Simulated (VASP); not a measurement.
## Ho2O: relaxation of cell and atoms with PBE

Ho2O:

```
Ho O
1.0
     0.00000    3.84491    3.84491
     3.84491    0.00000    3.84491
     3.84491    3.84491    0.00000
Ho O
4 2
Direct
  0.12500 0.12500 0.12500
  0.62500 0.12500 0.12500
  0.12500 0.62500 0.12500
  0.12500 0.12500 0.62500
  0.75000 0.75000 0.75000
  0.50000 0.50000 0.50000
```

The cell was generated, and may not be a known phase.

```
Program                : VASP 6.6.1
Task                   : relaxation of cell and atoms
Functional             : PBE
Potentials or basis    : VASP PAW PBE potentials, release 64 (Ho_3, O), 4f in core
Cutoff                 : 600 eV
k mesh                 : 4 × 4 × 4
Occupations            : gaussian, width 0.2 eV
Spin                   : no spin polarisation
Dipole correction      : no
Further INCAR settings : ALGO = Normal; EDIFF = 1e-07; IBRION = 2; EDIFFG = -0.08; NSW = 36; ISIF = 3
```

The relaxed volume is 24.30 Å³/atom and the relaxed cell is a = 5.908 Å, b = 5.908 Å, c = 5.908 Å, α = 60.00°, β = 60.00°, γ = 60.00°. The space group after relaxing (to 0.1 Å) is Fd-3m (No. 227). The energy gained by relaxing is 217.7 meV/atom, the ionic steps are 2 and the pressure after relaxing is 0.5 GPa. The band gap on the k mesh is zero (bands 24 and 25 overlap by 2.15 eV).

The path:
| step | energy change (eV) | largest force (eV/Å) | pressure (GPa) | volume (Å³) |
| --- | --- | --- | --- | --- |
| 1 | 0.0000 | 0.0000 | 15.17 | 113.68 |
| 2 | -1.3064 | 0.0000 | 0.51 | 145.82 |

Final structure:
```
Ho O
1.0
     0.00000    4.17758    4.17758
     4.17758    0.00000    4.17758
     4.17758    4.17758    0.00000
Ho O
4 2
Cartesian
  1.0444 1.0444 1.0444
  1.0444 3.1332 3.1332
  3.1332 1.0444 3.1332
  3.1332 3.1332 1.0444
  6.2664 6.2664 6.2664
  4.1776 4.1776 4.1776
```

Levels at points of the mesh, in eV from the Fermi level:
| k point | band 20 | band 21 | band 22 | band 23 | band 24 | band 25 | band 26 | band 27 | band 28 |
| --- | --- | --- | --- | --- | --- | --- | --- | --- | --- |
| (0.00, 0.00, 0.00) | -1.73 | -1.73 | -1.67 | -1.56 | -1.56 | -1.56 | 0.01 | 0.01 | 1.28 |
| (0.50, 0.00, 0.00) | -1.94 | -1.74 | -0.69 | -0.69 | -0.60 | 0.33 | 0.68 | 1.31 | 1.31 |
| (0.50, 0.50, 0.00) | -1.84 | -1.27 | -1.27 | 0.59 | 0.59 | 0.67 | 0.67 | 0.95 | 0.95 |

It took 2.9 min on 1 thread of Intel(R) Xeon(R) Platinum 8259CL CPU @ 2.50GHz (Skylake/Cascade Lake) (shared host), peak memory 0.33 GiB.

Caveat: the volume moved by over 15 % at a fixed basis, so the end points are rough; spin-orbit coupling is left out, which moves the levels of the heavy elements; the 4f electrons are frozen in the core, so they carry no moment and show no levels; the run has no spin polarisation. With open d or f shells a metallic result of PBE can be an artefact of self-interaction; +U or a hybrid may open a gap.
